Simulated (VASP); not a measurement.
Sc6Cu5Si6 (a cell with a defect), 17 atoms in the cell. The cell holds a defect, 17 atoms: a = 6.511 Å, b = 6.511 Å, c = 8.043 Å, α = 90.00°, β = 90.00°, γ = 120.00°. 

```yaml
Program: VASP 6.6.1
Task: single point
Functional: PBE
Dispersion: D3(BJ)
Potentials_or_basis: VASP PAW PBE potentials, release 64 (Sc_sv, Si, Cu)
Cutoff: 520 eV
k_mesh: 2 × 2 × 1
Occupations: fermi-dirac, width 0.05 eV
Spin: no spin polarisation
Dipole_correction: no
Charge: -1
Further_INCAR_settings: ALGO = Normal; EDIFF = 1e-06; NBANDS = 86; NELECT = 146.0
```

Potentials or basis: VASP PAW PBE potentials, release 64 (Sc_sv, Si, Cu).

Command:

```sh
$ cat potpaw_PBE.64/Sc_sv/POTCAR potpaw_PBE.64/Si/POTCAR potpaw_PBE.64/Cu/POTCAR > POTCAR
$ mpirun -np 1 vasp_std > vasp.out
```

Hardware: 1 thread of Intel Xeon 8259CL, with other jobs on the host.

Question: How long does it take, and how much memory?

Answer: Run time: 6.6 min on 1 thread of Intel Xeon 8259CL, with other jobs on the host, peak memory 0.38 GiB. Counts: scf iterations 21, k points 4.
